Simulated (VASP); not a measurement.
BP, 2 atoms in the cell. The structure is orthorhombic, space group Imm2 (No. 44). The conventional cell has a = 3.036 Å, b = 3.356 Å, c = 4.520 Å, α = 90.00°, β = 90.00°, γ = 90.00°. B (site symmetry mm2) has 4 P at 1.92 to 2.00 Å within 2.5 Å. Within 2.5 Å of P (site symmetry mm2) lie 4 B at 1.92 to 2.00 Å.  This cell differs from its parent crystal: engineering shear strain xz -0.1000, normal strain along z +0.0000.

```yaml
Program: VASP 6.6.1
Task: single point
Functional: PBEsol
Potentials_or_basis: VASP PAW PBE potentials, release 64 (B, P)
Cutoff: 500 eV
k_mesh: 10 × 10 × 10
Occupations: gaussian, width 0.05 eV
Spin: no spin polarisation
Dipole_correction: no
Further_INCAR_settings: ALGO = Normal; EDIFF = 1e-06; NBANDS = 11
```

Potentials or basis: VASP PAW PBE potentials, release 64 (B, P).

Command:

```sh
$ cat potpaw_PBE.64/B/POTCAR potpaw_PBE.64/P/POTCAR > POTCAR
$ mpirun -np 1 vasp_std > vasp.out
```

Hardware: 1 thread of Intel Xeon 8259CL, on a shared host.

**Question.** How long does it take, and how much memory?

**Answer.** Run time: 43 s on 1 thread of Intel Xeon 8259CL, on a shared host, peak memory 0.16 GiB. Counts: scf iterations 12, k points 171.
